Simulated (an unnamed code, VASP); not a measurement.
**One calculation of Mo, two programs**

```xyz
2
Lattice="2.9110 0.0000 0.0000 -1.4555 2.5210 0.0000 0.0000 0.0000 4.7247" Properties=species:S:1:pos:R:3 pbc="T T T"
Mo    0.0000    1.6807    1.1812
Mo    1.4555    0.8403    3.5435
```

Alike in both runs: task relaxation of cell and atoms; functional r2SCAN; k mesh 6 × 6 × 4; occupations gaussian, width 0.1 eV; no spin polarisation.

|  | VASP | unnamed code |
| --- | --- | --- |
| version | VASP 6.6.1 | unnamed code |
| potentials or method | VASP PAW PBE potentials, release 64 (Mo_sv) | scalar-relativistic, plane waves, PAW |
| plane-wave cutoff (eV) | 550 | 500 |
| valence electrons in the cell | 28 | 28 |

The unnamed code gave:

```
gap on the k mesh at the Fermi level, each at its own relaxed structure (eV)  : none
relaxed volume (Å³/atom)                                                      : 15.80
relaxed length of the cell vector where the two differ most in proportion (Å) : 2.817
```

What did VASP give for the same quantities?

gap on the k mesh at the Fermi level, each at its own relaxed structure (eV): none; relaxed volume (Å³/atom): 15.88; relaxed length of the cell vector where the two differ most in proportion (Å): 2.823.

VASP's potentials were made for PBE, not for r2SCAN. A gap of «none» marks a metal or a gap that the smearing closes.

The k mesh is coarse, so the values compare programs but aren't converged.
